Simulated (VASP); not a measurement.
# LaAgS2 (P4/mmm) in VASP: single point with PBE+D4

Aim: the single point of LaAgS2 with PBE+D4.

Program: VASP 6.6.1. These are calculated values, not measurements. Logs are shortened: lines on timing, memory, paths and dates and some standing lists are left out, and cuts for length are marked.

## 1. The cell of the first run

The structure is tetragonal, space group P4/mmm (No. 123). Conventional cell: a = 4.130 Å, b = 4.130 Å, c = 5.605 Å, α = 90.00°, β = 90.00°, γ = 90.00°. Ag (site symmetry 4/mmm) has 6 S at 2.80 to 2.92 Å within 3.7 Å. Within 3.7 Å of S (site symmetry 4/mmm) lie 2 Ag at 2.80 Å and 4 La at 2.92 Å. S (site symmetry 4/mmm) has 2 La at 2.80 Å and 4 Ag at 2.92 Å within 3.7 Å. La (site symmetry 4/mmm) has 6 S at 2.80 to 2.92 Å within 3.7 Å.

## 2. Single point, PBE+D4

The input, INCAR:

```
  PREC = Accurate
  ENCUT = 500
  EDIFF = 1E-6
  ISMEAR = -1
  SIGMA = 0.02
  LREAL = False
  LASPH = True
  NELM = 200
  ALGO = Normal
  ISIF = 2
  LWAVE = False
  LCHARG = False
  GGA = PE
  IVDW = 13
  NBANDS = 25
  GGA_COMPAT = False
  LMAXMIX = 6
```

The input, KPOINTS:

```
regular mesh
0
Gamma
  4 4 4
```

The input, POSCAR:

```
LaAgS2
1.0
    4.1300216886      0.0000000000      0.0000000000
    0.0000000000      4.1300216886      0.0000000000
    0.0000000000      0.0000000000      5.6048983260
Ag S La
1 2 1
Direct
    0.0000000000      0.0000000000      0.0000000000
    0.0000000000      0.0000000000      0.5000000000
    0.5000000000      0.5000000000      0.0000000000
    0.5000000000      0.5000000000      0.5000000000
```

Potentials or basis: VASP PAW PBE potentials, release 64 (Ag, S, La).

The run is started by

```console
> cat potpaw_PBE.64/Ag/POTCAR potpaw_PBE.64/S/POTCAR potpaw_PBE.64/La/POTCAR > POTCAR
> mpirun -np 1 vasp_std > vasp.out
```

OUTCAR:

```text
PREC = Accurate
   ENCUT = 500
   EDIFF = 1E-6
   ISMEAR = -1
   LREAL = False
   LASPH = True
   NELM = 200
   ISIF = 2
   GGA = PE
   IVDW = 13

 ion  position               nearest neighbor table
   1  0.000  0.000  0.000-   2 2.80   2 2.80   3 2.92   3 2.92   3 2.92   3 2.92
   2  0.000  0.000  0.500-   1 2.80   1 2.80   4 2.92   4 2.92   4 2.92   4 2.92
   3  0.500  0.500  0.000-   4 2.80   4 2.80   1 2.92   1 2.92   1 2.92   1 2.92
   4  0.500  0.500  0.500-   3 2.80   3 2.80   2 2.92   2 2.92   2 2.92   2 2.92

  LATTYP: Found a simple tetragonal cell.
 ALAT       =     4.1300216886
 C/A-ratio  =     1.3571111119

  Lattice vectors:

 A1 = (   4.1300216886,   0.0000000000,   0.0000000000)
 A2 = (   0.0000000000,   4.1300216886,   0.0000000000)
 A3 = (   0.0000000000,   0.0000000000,   5.6048983260)

Analysis of symmetry for initial positions (statically):
=====================================================================
 Subroutine PRICEL returns:
 Original cell was already a primitive cell.

 Routine SETGRP: Setting up the symmetry group for a
 simple tetragonal supercell.

 Subroutine GETGRP returns: Found 16 space group operations
 (whereof 16 operations were pure point group operations)
 out of a pool of 16 trial point group operations.

The static configuration has the point symmetry D_4h.

Analysis of symmetry for dynamics (positions and initial velocities):
=====================================================================
 Subroutine PRICEL returns:
 Original cell was already a primitive cell.

 Routine SETGRP: Setting up the symmetry group for a
 simple tetragonal supercell.

 Subroutine GETGRP returns: Found 16 space group operations
 (whereof 16 operations were pure point group operations)
 out of a pool of 16 trial point group operations.

The dynamic configuration has the point symmetry D_4h.

 Subroutine INISYM returns: Found 16 space group operations
 (whereof 16 operations are pure point group operations),
 and found     1 'primitive' translations

----------------------------------------------------------------------------------------

                                     Primitive cell

  volume of cell :      95.6032

  direct lattice vectors                    reciprocal lattice vectors
     4.130021689  0.000000000  0.000000000     0.242129479  0.000000000  0.000000000
     0.000000000  4.130021689  0.000000000     0.000000000  0.242129479  0.000000000
     0.000000000  0.000000000  5.604898326     0.000000000  0.000000000  0.178415368

  length of vectors
     4.130021689  4.130021689  5.604898326     0.242129479  0.242129479  0.178415368

  position of ions in fractional coordinates (direct lattice)
     0.000000000  0.000000000  0.000000000
     0.000000000  0.000000000  0.500000000
     0.500000000  0.500000000  0.000000000
     0.500000000  0.500000000  0.500000000

  ion indices of the primitive-cell ions
   primitive index   ion index
                 1           1
                 2           2
                 3           3
                 4           4

----------------------------------------------------------------------------------------

 KPOINTS: regular mesh

Automatic generation of k-mesh.
 Grid dimensions read from file:
 generate k-points for:    4    4    4

 Generating k-lattice:

  Cartesian coordinates                     Fractional coordinates (reciprocal lattice)
     0.060532370  0.000000000  0.000000000     0.250000000  0.000000000  0.000000000
     0.000000000  0.060532370  0.000000000     0.000000000  0.250000000  0.000000000
     0.000000000  0.000000000  0.044603842     0.000000000  0.000000000  0.250000000

  Length of vectors
     0.060532370  0.060532370  0.044603842

  Shift w.r.t. Gamma in fractional coordinates (k-lattice)
     0.000000000  0.000000000  0.000000000

 Subroutine IBZKPT returns following result:
 ===========================================

 Found     18 irreducible k-points:

 Following reciprocal coordinates:
            Coordinates               Weight
  0.000000  0.000000  0.000000      1.000000
  0.250000  0.000000  0.000000      4.000000
  0.500000  0.000000  0.000000      2.000000
  0.250000  0.250000  0.000000      4.000000
  0.500000  0.250000  0.000000      4.000000
  0.500000  0.500000  0.000000      1.000000
[... 10 lines left out ...]
  0.500000  0.250000  0.500000      4.000000
  0.500000  0.500000  0.500000      1.000000
   k-points           NKPTS =     18   k-points in BZ     NKDIM =     18   number of bands    NBANDS=     25
   number of dos      NEDOS =    301   number of ions     NIONS =      4
   total plane-waves  NPLWV =  37800
   dimension x,y,z NGX =    30 NGY =   30 NGZ =   42
   dimension x,y,z NGXF=    60 NGYF=   60 NGZF=   84
   ions per type =               1   2   1
   NGX,Y,Z   is equivalent  to a cutoff of  12.08, 12.08, 12.46 a.u.
   NGXF,Y,Z  is equivalent  to a cutoff of  24.15, 24.15, 24.92 a.u.
 SYSTEM =  unknown system
   PREC   = accura    normal or accurate (medium, high low for compatibility)
   ISTART =      0    job   : 0-new  1-cont  2-samecut
   ICHARG =      2    charge: 1-file 2-atom 10-const
   ISPIN  =      1    spin polarized calculation?
   LNONCOLLINEAR =      F non collinear calculations
   LSORBIT =      F    spin-orbit coupling
   LASPH  =      T    aspherical Exc in radial PAW
   ENCUT  =  500.0 eV  36.75 Ry    6.06 a.u.   7.53  7.53 10.22*2*pi/ulx,y,z
   NELM   =    200;   NELMIN=  2; NELMDL= -5     # of ELM steps
   EDIFF  = 0.1E-05   stopping-criterion for ELM
   LREAL  =      F    real-space projection
   EDIFFG = 0.1E-04   stopping-criterion for IOM
   NSW    =      0    number of steps for IOM
   IBRION =     -1    ionic relax: 0-MD 1-quasi-New 2-CG
   NFREE  =      0    steps in history (QN), initial steepest desc. (CG)
   ISIF   =      2    stress and relaxation
   ISYM   =      2    0-nonsym 1-usesym 2-fastsym
   POTIM  = 0.5000    time-step for ionic-motion
   TEBEG  =    0.0;   TEEND  =   0.0 temperature during run
   PSTRESS=    0.0 pullay stress
   NELECT =      34.0000    total number of electrons
   NUPDOWN=      -1.0000    fix difference up-down
   EMIN   =  10.00;   EMAX   =-10.00  energy-range for DOS
   EFERMI =   0.00;   METHOD = LEGACY
   ISMEAR =    -1;   SIGMA  =   0.02  broadening in eV -4-tet -1-fermi 0-gaus
   EFERMI_NEDOS =   21; number of points for ismear=-14 and -15
   IALGO  =     38    algorithm
   IMIX   =      4    mixing-type and parameters
     AMIX     =   0.40;   BMIX     =  1.00
     AMIX_MAG =   1.60;   BMIX_MAG =  1.00
  volume/ion in A,a.u.               =      23.90       161.29
  Fermi-wavevector in a.u.,A,eV,Ry     =   1.159873  2.191842 18.303982  1.345305
  Thomas-Fermi vector in A             =   2.296461
   LORBIT       =      0    0 simple, 1 ext, 2 COOP (PROOUT), +10 PAW based schemes
   GGA     = PE    functional components
   LHFCALC =     F    Hartree Fock is set to
   AEXX    =    0.0000 exact exchange contribution
   IVDW    =    13    specifies the selected vdW correction
   LEPSILON=     F    determine dielectric tensor
   LRPA    =     F    only Hartree local field effects (RPA)
 non-spin polarized calculation
  energy-cutoff  :      500.00
  volume of cell :       95.60
 maximum number of plane-waves:      2468
   NGX = 15   NGY = 15   NGZ = 21

 number of electron      34.0000003 magnetization

 Free energy of the ion-electron system (eV)
  ---------------------------------------------------
  ext. energy  EPLUGINS =         0.00000000
  ---------------------------------------------------
  free energy    TOTEN  =       -20.97777194 eV

  energy without entropy =      -20.97474839  energy(sigma->0) =      -20.97626017

 E-fermi :   6.1652     XC(G=0):  -9.8924

 val. band max:        6.1563679751   @ k =   0.5000   0.0000   0.0000
 cond. band min:       6.2410364751   @ k =   0.5000   0.0000   0.5000
 fundamental gap:      0.0846685000
 Fermi energy:         6.1651592523

 k-point     1 :       0.0000    0.0000    0.0000
  band No.  band energies     occupation
      1     -26.2457      2.00000
      2     -10.0885      2.00000
      3      -9.9481      2.00000
      4      -9.9481      2.00000
      5      -6.6509      2.00000
      6      -5.8449      2.00000
[... 17 lines left out ...]
     24       8.9008      0.00000
     25       9.0645      0.00000

 k-point     2 :       0.2500    0.0000    0.0000
  band No.  band energies     occupation
      1     -26.2326      2.00000
      2     -10.3421      2.00000
      3     -10.0673      2.00000
      4      -9.9100      2.00000
      5      -6.1281      2.00000
      6      -5.7241      2.00000
[... 17 lines left out ...]
     24       8.9691      0.00000
     25       8.9753      0.00000

 k-point     3 :       0.5000    0.0000    0.0000
  band No.  band energies     occupation
      1     -26.2193      2.00000
      2     -10.6631      2.00000
      3     -10.0458      2.00000
      4      -9.8713      2.00000
      5      -5.6541      2.00000
      6      -5.5935      2.00000
[... 17 lines left out ...]
     24       8.9670      0.00000
     25       9.1055      0.00000

 k-point     4 :       0.2500    0.2500    0.0000
  band No.  band energies     occupation
      1     -26.2202      2.00000
      2     -10.3121      2.00000
      3     -10.1213      2.00000
      4     -10.0474      2.00000
      5      -6.0651      2.00000
      6      -5.6776      2.00000
[... 17 lines left out ...]
     24       8.9621      0.00000
     25       9.0293      0.00000

 k-point     5 :       0.5000    0.2500    0.0000
  band No.  band energies     occupation
      1     -26.2077      2.00000
      2     -10.4903      2.00000
      3     -10.0864      2.00000
      4     -10.0273      2.00000
      5      -6.0719      2.00000
      6      -5.6183      2.00000
[... 17 lines left out ...]
     24       8.9155      0.00000
     25       8.9327      0.00000

 k-point     6 :       0.5000    0.5000    0.0000
  band No.  band energies     occupation
      1     -26.1960      2.00000
      2     -10.2879      2.00000
      3     -10.2879      2.00000
      4     -10.0087      2.00000
      5      -6.5469      2.00000
      6      -5.5825      2.00000
[... 17 lines left out ...]
     24       8.8768      0.00000
     25       8.9797      0.00000
[... 225 lines left out ...]
 k-point    15 :       0.5000    0.0000    0.5000
  band No.  band energies     occupation
      1     -26.2180      2.00000
      2     -10.6538      2.00000
      3     -10.2657      2.00000
      4      -9.8688      2.00000
      5      -5.5235      2.00000
      6      -4.9172      2.00000
[... 17 lines left out ...]
     24       8.7683      0.00000
     25      10.1438      0.00000

 k-point    16 :       0.2500    0.2500    0.5000
  band No.  band energies     occupation
      1     -26.2188      2.00000
      2     -10.3049      2.00000
      3     -10.2705      2.00000
      4     -10.1188      2.00000
      5      -5.9763      2.00000
      6      -4.9691      2.00000
[... 17 lines left out ...]
     24       8.8192      0.00000
     25       9.6864      0.00000

 k-point    17 :       0.5000    0.2500    0.5000
  band No.  band energies     occupation
      1     -26.2064      2.00000
      2     -10.4836      2.00000
      3     -10.2445      2.00000
      4     -10.0837      2.00000
      5      -6.0048      2.00000
      6      -4.8942      2.00000
[... 17 lines left out ...]
     24       8.7812      0.00000
     25       9.3075      0.00000

 k-point    18 :       0.5000    0.5000    0.5000
  band No.  band energies     occupation
      1     -26.1946      2.00000
      2     -10.2851      2.00000
      3     -10.2851      2.00000
      4     -10.2232      2.00000
      5      -6.4798      2.00000
      6      -4.8707      2.00000
[... 17 lines left out ...]
     24       8.8697      0.00000
     25       9.0682      0.00000

------------------------ aborting loop because EDIFF is reached ----------------------------------------

  DFT-D4 for vdW energy calculation

  Edisp (eV):   -1.48587

  FORCE on cell =-STRESS in cart. coord.  units (eV):
  Direction    XX          YY          ZZ          XY          YZ          ZX
  --------------------------------------------------------------------------------------
  -------------------------------------------------------------------------------------
  Total      -1.73031    -1.73031    -1.47493     0.00000     0.00000     0.00000
  in kB     -28.99762   -28.99762   -24.71778     0.00000     0.00000     0.00000
  external pressure =      -27.57 kB  Pullay stress =        0.00 kB

 VOLUME and BASIS-vectors are now :
 -----------------------------------------------------------------------------
  energy-cutoff  :      500.00
  volume of cell :       95.60
      direct lattice vectors                 reciprocal lattice vectors
     4.130021689  0.000000000  0.000000000     0.242129479  0.000000000  0.000000000
     0.000000000  4.130021689  0.000000000     0.000000000  0.242129479  0.000000000
     0.000000000  0.000000000  5.604898326     0.000000000  0.000000000  0.178415368

 POSITION                                       TOTAL-FORCE (eV/Angst)
 -----------------------------------------------------------------------------------
      0.00000      0.00000      0.00000         0.000000      0.000000      0.000000
      0.00000      0.00000      2.80245         0.000000      0.000000      0.000000
      2.06501      2.06501      0.00000         0.000000      0.000000      0.000000
      2.06501      2.06501      2.80245         0.000000      0.000000      0.000000
 -----------------------------------------------------------------------------------
    total drift:                                0.000000      0.000000     -0.000000

  FREE ENERGIE OF THE ION-ELECTRON SYSTEM (eV)
  ---------------------------------------------------
  free  energy   TOTEN  =       -22.4636390049 eV

  energy  without entropy=      -22.4606154488  energy(sigma->0) =      -22.46212723
```

Run time: 79 s. Hardware: 1 thread of Intel Xeon 8481C, shared host; peak memory 0.22 GiB.

Results:

```yaml
Free_energy: -22.4636 eV
Pressure: -2.8 GPa
Band_gap_on_the_k_mesh: zero (bands 17 and 18 overlap by 0.15 eV)
Dispersion_energy_per_atom: -0.371 eV
```

Stress tensor (GPa, compression positive):
```
-2.90  0.00  0.00
 0.00 -2.90  0.00
 0.00  0.00 -2.47
```

Levels at points of the mesh, in eV from the Fermi level:
```tsv
k point	band 13	band 14	band 15	band 16	band 17	band 18	band 19	band 20	band 21	band 22
(0.00, 0.00, 0.00)	-2.35	-2.35	-1.50	-1.50	-1.29	-0.04	0.78	2.36	2.55	2.61
(0.50, 0.00, 0.00)	-3.26	-3.08	-2.38	-1.12	-0.01	2.15	2.38	2.45	2.51	2.71
(0.50, 0.50, 0.00)	-2.91	-2.89	-2.07	-2.07	-1.26	1.17	1.39	1.39	2.39	2.39
(0.00, 0.00, 0.50)	-2.00	-1.92	-1.92	-1.91	-1.91	-0.07	2.35	2.54	2.54	2.55
(0.50, 0.00, 0.50)	-2.91	-2.73	-2.39	-0.22	0.08	1.97	2.13	2.22	2.35	2.47
(0.50, 0.50, 0.50)	-2.97	-2.87	-2.04	-2.04	-1.96	2.39	2.39	2.50	2.50	2.61
```

Caveat: the k points lie up to 0.38 Å⁻¹ apart; semilocal functionals underestimate gaps, and a narrow one can read as zero; spin-orbit coupling is left out, which moves the levels of the heavy elements.

The gap in the log of VASP goes by the Fermi energy; the results here count the filled bands.